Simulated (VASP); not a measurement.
Input of a VASP 6.6.1 run:

INCAR

```
ALGO     = Normal         # electronic algorithm
DIPOL    = 0.5 0.5 0.500
EDIFF    = 1E-6           # SCF threshold, eV
ENCUT    = 520            # plane-wave cutoff, eV
GGA      = CA             # functional
GGA_COMPAT= F            
IDIPOL   = 3            
ISIF     = 2              # what is computed and relaxed
ISMEAR   = 0              # smearing method
LASPH    = T              # aspherical terms in the spheres
LCHARG   = F              # write CHGCAR
LDIPOL   = T            
LREAL    = F              # projectors in reciprocal space
LWAVE    = F              # write WAVECAR
NBANDS   = 11             # bands
NELM     = 120            # most SCF steps
NELMDL   = -8           
PREC     = Accurate       # precision mode
SIGMA    = 0.02           # smearing width, eV
```

The input KPOINTS:

```
k-points
0
Gamma
  9 9 1
```

Contents of POSCAR:

```
AlN
1.0
    3.0460000000      0.0000000000      0.0000000000
   -1.5230000000      2.6379133799      0.0000000000
    0.0000000000      0.0000000000     28.0000000000
Al N
1 1
Direct
    0.3333333333      0.6666666667      0.5025535714
    0.6666666667      0.3333333333      0.4974464286
```

Potentials or basis: VASP PAW LDA potentials, release 64 (Al, N).

The run is started by

```bash
$ cat potpaw_LDA.64/Al/POTCAR potpaw_LDA.64/N/POTCAR > POTCAR
$ mpirun -np 1 vasp_std > vasp.out
```

Task: Estimate the largest force.

Result: 0.834 eV/Å.

Task: What does it give for the band gap on the k mesh?

Result: 2.89 eV (least direct gap 3.47 eV).

Forces on the atoms (eV/Å):
```
Al   0.000  0.000 -0.834
N    0.000  0.000  0.834
```

The LDA single point behind this (2 atoms in its input) took 38 s on one MPI rank of Intel Xeon 8481C. The host was shared with other jobs, which can slow a run.
